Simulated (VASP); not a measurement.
Sn:

```
CELL_PARAMETERS angstrom
0.00000 3.23334 3.23334
3.23334 0.00000 3.23334
3.23334 3.23334 0.00000
ATOMIC_POSITIONS crystal
Sn 0.00000 0.00000 0.00000
Sn 0.25000 0.25000 0.25000
```

This isn't the form of Sn at room conditions, which is tetragonal (white tin).

| Property | Result |
| --- | --- |
| Program | VASP 6.6.1 |
| Task | relaxation of volume and atoms at fixed shape |
| Functional | PBEsol |
| Potentials or basis | VASP PAW PBE potentials, release 64 (Sn_d) |
| Cutoff | 500 eV |
| k mesh | 6 × 6 × 6 |
| Occupations | fermi-dirac, width 0.05 eV |
| Spin | no spin polarisation |

At the start: pressure 1.5 GPa; volume 33.80 Å³/atom.

Q: Where does the relaxation end?

A: Over 3 steps the energy falls by 5.4 meV/atom and the volume is 34.97 Å³/atom (+3.5 %); space group Fd-3m (No. 227, to 0.1 Å) before and after.

Step by step:
```
step  energy change (eV)  largest force (eV/Å)  pressure (GPa)  volume (Å³)
   1              0.0000                0.0000            1.53        67.61
   2             -0.0094                0.0000           -0.49        70.82
   3             -0.0108                0.0000            0.00        69.94
```

Final structure:
```xyz
2
Lattice="0.0000 3.2702 3.2702 3.2702 0.0000 3.2702 3.2702 3.2702 0.0000" Properties=species:S:1:pos:R:3 pbc="T T T"
Sn    0.0000    0.0000    0.0000
Sn    1.6351    1.6351    1.6351
```

Caveat: the PAW data sets were made with another functional, which shifts forces and pressure a little.

Run time: the PBEsol cell relaxation behind this (2 atoms in its input) took 51 s of wall time on one MPI rank of Intel Xeon 8481C. The command was `mpirun -np 1 vasp_std > vasp.out`. The host was shared with other jobs.
